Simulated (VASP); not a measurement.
# GaAs (F-43m) in VASP: single point with PBE

Aim: the single point of GaAs with PBE.

Everything below comes from runs of VASP 6.6.1. Logs are shortened: lines on timing, memory, paths and dates and some standing lists are left out, and cuts for length are marked.

### Step 1. The cell of the first run

Symmetry: F-43m, No. 216, cubic system. Conventional cell: a = 5.746 Å, b = 5.746 Å, c = 5.746 Å, α = 90.00°, β = 90.00°, γ = 90.00°. Ga (site symmetry -43m) has 4 As at 2.49 Å within 3.3 Å. As (site symmetry -43m) has 4 Ga at 2.49 Å within 3.3 Å.

### Step 2. Single point, PBE

Contents of INCAR:

```
PREC = Accurate
ENCUT = 500
EDIFF = 1E-6
ISMEAR = 0
SIGMA = 0.02
LREAL = False
LASPH = True
NELM = 120
ALGO = Normal
ISIF = 2
LWAVE = False
LCHARG = False
GGA = PE
NBANDS = 16
GGA_COMPAT = False
```

Contents of KPOINTS:

```
Automatic mesh
0
Gamma
  12 12 12
```

Contents of POSCAR:

```
GaAs
1.0
    0.0000000000      2.8729804107      2.8729804107
    2.8729804107      0.0000000000      2.8729804107
    2.8729804107      2.8729804107      0.0000000000
Ga As
1 1
Direct
    0.0000000000      0.0000000000      0.0000000000
    0.2500000000      0.2500000000      0.2500000000
```

Potentials or basis: VASP PAW PBE potentials, release 64 (Ga_d, As).

Command:

```sh
$ cat potpaw_PBE.64/Ga_d/POTCAR potpaw_PBE.64/As/POTCAR > POTCAR
$ mpirun -np 1 vasp_std > vasp.out
```

OUTCAR:

```text
PREC = Accurate
   ENCUT = 500
   EDIFF = 1E-6
   ISMEAR = 0
   LREAL = False
   LASPH = True
   NELM = 120
   ISIF = 2
   GGA = PE

 ion  position               nearest neighbor table
   1  0.000  0.000  0.000-   2 2.49   2 2.49   2 2.49   2 2.49
   2  0.250  0.250  0.250-   1 2.49   1 2.49   1 2.49   1 2.49

  LATTYP: Found a face centered cubic cell.
 ALAT       =     5.7459608214

  Lattice vectors:

 A1 = (   0.0000000000,   2.8729804107,   2.8729804107)
 A2 = (   2.8729804107,   0.0000000000,   2.8729804107)
 A3 = (   2.8729804107,   2.8729804107,   0.0000000000)

Analysis of symmetry for initial positions (statically):
=====================================================================
 Subroutine PRICEL returns:
 Original cell was already a primitive cell.

 Routine SETGRP: Setting up the symmetry group for a
 face centered cubic supercell.

 Subroutine GETGRP returns: Found 24 space group operations
 (whereof 24 operations were pure point group operations)
 out of a pool of 48 trial point group operations.

The static configuration has the point symmetry T_d .

Analysis of symmetry for dynamics (positions and initial velocities):
=====================================================================
 Subroutine PRICEL returns:
 Original cell was already a primitive cell.

 Routine SETGRP: Setting up the symmetry group for a
 face centered cubic supercell.

 Subroutine GETGRP returns: Found 24 space group operations
 (whereof 24 operations were pure point group operations)
 out of a pool of 48 trial point group operations.

The dynamic configuration has the point symmetry T_d .

 Subroutine INISYM returns: Found 24 space group operations
 (whereof 24 operations are pure point group operations),
 and found     1 'primitive' translations

----------------------------------------------------------------------------------------

                                     Primitive cell

  volume of cell :      47.4273

  direct lattice vectors                    reciprocal lattice vectors
     0.000000000  2.872980411  2.872980411    -0.174035297  0.174035297  0.174035297
     2.872980411  0.000000000  2.872980411     0.174035297 -0.174035297  0.174035297
     2.872980411  2.872980411  0.000000000     0.174035297  0.174035297 -0.174035297

  length of vectors
     4.063007861  4.063007861  4.063007861     0.301437977  0.301437977  0.301437977

[... 78 lines left out ...]
   ENCUT  =  500.0 eV  36.75 Ry    6.06 a.u.   7.41  7.41  7.41*2*pi/ulx,y,z
   NELM   =    120;   NELMIN=  2; NELMDL= -5     # of ELM steps
   EDIFF  = 0.1E-05   stopping-criterion for ELM
   LREAL  =      F    real-space projection
   EDIFFG = 0.1E-04   stopping-criterion for IOM
   NSW    =      0    number of steps for IOM
   IBRION =     -1    ionic relax: 0-MD 1-quasi-New 2-CG
   NFREE  =      0    steps in history (QN), initial steepest desc. (CG)
   ISIF   =      2    stress and relaxation
   ISYM   =      2    0-nonsym 1-usesym 2-fastsym
   POTIM  = 0.5000    time-step for ionic-motion
   TEBEG  =    0.0;   TEEND  =   0.0 temperature during run
   PSTRESS=    0.0 pullay stress
   NELECT =      18.0000    total number of electrons
   NUPDOWN=      -1.0000    fix difference up-down
   EMIN   =  10.00;   EMAX   =-10.00  energy-range for DOS
   EFERMI =   0.00;   METHOD = LEGACY
   ISMEAR =     0;   SIGMA  =   0.02  broadening in eV -4-tet -1-fermi 0-gaus
   EFERMI_NEDOS =   21; number of points for ismear=-14 and -15
   IALGO  =     38    algorithm
   IMIX   =      4    mixing-type and parameters
     AMIX     =   0.40;   BMIX     =  1.00
     AMIX_MAG =   1.60;   BMIX_MAG =  1.00
  volume/ion in A,a.u.               =      23.71       160.03
  Fermi-wavevector in a.u.,A,eV,Ry     =   1.185286  2.239865 19.114851  1.404902
  Thomas-Fermi vector in A             =   2.321482
   LORBIT       =      0    0 simple, 1 ext, 2 COOP (PROOUT), +10 PAW based schemes
   GGA     = PE    functional components
   LHFCALC =     F    Hartree Fock is set to
   AEXX    =    0.0000 exact exchange contribution
   IVDW    =     0    specifies the selected vdW correction
   LEPSILON=     F    determine dielectric tensor
   LRPA    =     F    only Hartree local field effects (RPA)
 non-spin polarized calculation
 Gauss-broadening in eV      SIGMA  =   0.02
  energy-cutoff  :      500.00
  volume of cell :       47.43
 maximum number of plane-waves:      1243
 NGX is ok and might be reduce to    30

 number of electron      17.9999987 magnetization

 Free energy of the ion-electron system (eV)
  ---------------------------------------------------
  ext. energy  EPLUGINS =         0.00000000
  ---------------------------------------------------
  free energy    TOTEN  =        -8.27618150 eV

  energy without entropy =       -8.27618150  energy(sigma->0) =       -8.27618150

 E-fermi :   3.5692     XC(G=0):  -9.3717

 val. band max:        3.4862777789   @ k =   0.0000   0.0000   0.0000
 cond. band min:       3.6474199314   @ k =   0.0000   0.0000   0.0000
 fundamental gap:      0.1611421526
 Fermi energy:         3.5691752716

 k-point     1 :       0.0000    0.0000    0.0000
  band No.  band energies     occupation
      1     -11.2389      2.00000
      2     -11.2389      2.00000
      3     -11.2389      2.00000
      4     -11.1709      2.00000
      5     -11.1709      2.00000
      6      -8.9013      2.00000
[... 433 lines left out ...]
      3     -11.2164      2.00000
      4     -11.1714      2.00000
      5     -11.1685      2.00000
      6      -7.1085      2.00000
[... 8 lines left out ...]
     15      13.7010      0.00000
     16      14.4068      0.00000

 [... further k-points ...]

------------------------ aborting loop because EDIFF is reached ----------------------------------------

  FORCE on cell =-STRESS in cart. coord.  units (eV):
  Direction    XX          YY          ZZ          XY          YZ          ZX
  --------------------------------------------------------------------------------------
  -------------------------------------------------------------------------------------
  Total        0.0380511      0.0380511      0.0380511      0.0000000      0.0000000     -0.0000000
  in kB        1.2854356      1.2854356      1.2854356      0.0000000      0.0000000     -0.0000000
  external PRESSURE =       1.2854356 kB  Pullay stress =       0.0000000 kB

 VOLUME and BASIS-vectors are now :
 -----------------------------------------------------------------------------
  energy-cutoff  :      500.00
  volume of cell :       47.43
      direct lattice vectors                 reciprocal lattice vectors
     0.000000000  2.872980411  2.872980411    -0.174035297  0.174035297  0.174035297
     2.872980411  0.000000000  2.872980411     0.174035297 -0.174035297  0.174035297
     2.872980411  2.872980411  0.000000000     0.174035297  0.174035297 -0.174035297

 POSITION                                       TOTAL-FORCE (eV/Angst)
 -----------------------------------------------------------------------------------
      0.00000      0.00000      0.00000        -0.000000     -0.000000     -0.000000
      1.43649      1.43649      1.43649         0.000000      0.000000      0.000000
 -----------------------------------------------------------------------------------
    total drift:                                0.000000      0.000000      0.000000

  FREE ENERGIE OF THE ION-ELECTRON SYSTEM (eV)
  ---------------------------------------------------
  free  energy   TOTEN  =        -8.2761814963 eV

  energy  without entropy=       -8.2761814963  energy(sigma->0) =       -8.27618150
```

stdout:

```text
POSCAR found type information on POSCAR GaAs
 POSCAR found :  2 types and       2 ions
 scaLAPACK will be used
 LDA part: xc-table for (Slater+PW92), standard interpolation
 POSCAR, INCAR and KPOINTS ok, starting setup
 FFT: planning ... GRIDC
 FFT: planning ... GRID_SOFT
 FFT: planning ... GRID
 WAVECAR not read
 entering main loop
```

Run time: 44 s. Hardware: 1 thread of Intel Xeon (Emerald Rapids), shared host; peak memory 0.2 GiB.

What came out:

```yaml
Free_energy: -8.2762 eV
Pressure: 0.1 GPa
Band_gap_on_the_k_mesh: 0.16 eV
```

Caveat: semilocal functionals underestimate gaps, and a narrow one can read as zero.
